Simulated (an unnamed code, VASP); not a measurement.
# One calculation of YRe3, two programs

Contents of INCAR:

```
SYSTEM = YRe3
PREC     = Accurate       ! precision mode
ENCUT    = 520            ! plane-wave cutoff, eV
EDIFF    = 1E-6           ! SCF threshold, eV
ISMEAR   = 0              ! smearing method
SIGMA    = 0.05           ! smearing width, eV
LREAL    = .FALSE.        ! projectors in reciprocal space
LASPH    = .TRUE.         ! aspherical terms in the spheres
NELM     = 60             ! most SCF steps
ALGO     = Fast           ! electronic algorithm
ISIF     = 2              ! what is computed and relaxed
LWAVE    = .FALSE.        ! write WAVECAR
LCHARG   = .FALSE.        ! write CHGCAR
GGA      = PE             ! functional
NBANDS   = 24             ! bands
```

KPOINTS

```
Automatic mesh
0
G
  8 8 8
  0 0 0
```

The input POSCAR:

```
YRe3
1.0
    4.1555071641      0.0000000000      0.0000000000
    0.0000000000      4.1143635288      0.0000000000
    0.0000000000      0.0000000000      4.1143635288
Y Re
1 3
Direct
    0.0000000000      0.0000000000      0.0000000000
    0.0000000000      0.5000000000      0.5000000000
    0.5000000000      0.5000000000      0.0000000000
    0.5000000000      0.0000000000      0.5000000000
```

Input for the unnamed code:

```yaml
crystal:
  lattice:
    - [4.1555071641, 0.0, 0.0]
    - [0.0, 4.1143635288, 0.0]
    - [0.0, 0.0, 4.1143635288]
  atoms:
    - { symbol: "Y", position: [0.0, 0.0, 0.0] }
    - { symbol: Re, position: [0.0, 0.5, 0.5] }
    - { symbol: Re, position: [0.5, 0.5, 0.0] }
    - { symbol: Re, position: [0.5, 0.0, 0.5] }
basis:
  ecutwfc: 420
  ecutrho_ratio: 4
kpoints:
  mp_grid: { grid: [8, 8, 8] }
hamiltonian:
  xc: pbe
scf:
  occupations: { method: gaussian, width: 0.05 }
output:
  forces: true
  stress: true
  eigenvalues: true
```

Change from the starting cell: strain e1 = +0.01, atoms carried along.

Alike in both runs: task single point; functional PBE; k mesh 8 × 8 × 8; occupations gaussian, width 0.05 eV; no spin polarisation.

|  | VASP | unnamed code |
| --- | --- | --- |
| version | VASP 6.6.1 | unnamed code |
| potentials or method | VASP PAW PBE potentials, release 64 (Y_sv, Re) | scalar-relativistic, plane waves, PAW |
| plane-wave cutoff (eV) | 520 | 420 |
| valence electrons in the cell | 32 | 56 |

```csv
,VASP,unnamed code,unnamed code less VASP
gap on the k mesh at the Fermi level (eV),none,none,-
pressure (GPa),-2.4,-2.0,+0.44
"traceless stress, the component that is largest in VASP (GPa)",0.84,0.85,+0.009
```

A gap of «none» marks a metal or a gap that the smearing closes. VASP's potentials hold 32 valence electrons a cell and the unnamed code's 56, so a difference there can come from the potentials and not from the codes.

Neither program's run includes spin-orbit coupling.

Time and hardware:

|  | unnamed code | VASP |
| --- | --- | --- |
| wall time | 4 s | not given |
| run on | 2 threads | 1 core |
| processor | Arm Neoverse V2 | Intel Xeon 6975P-C (Granite Rapids) |
| launch command | `dft run input.yaml --threads 2 --pin off --max-ram 2662MiB --backend cpu --events-out ev --progress --plain --runs-dir out` | `mpirun -np 1 vasp_std > vasp.out` |

Each time is that of a single run on a host shared with other jobs, which can slow it. A run may also have computed things that aren't shown. The unnamed code was a development build.
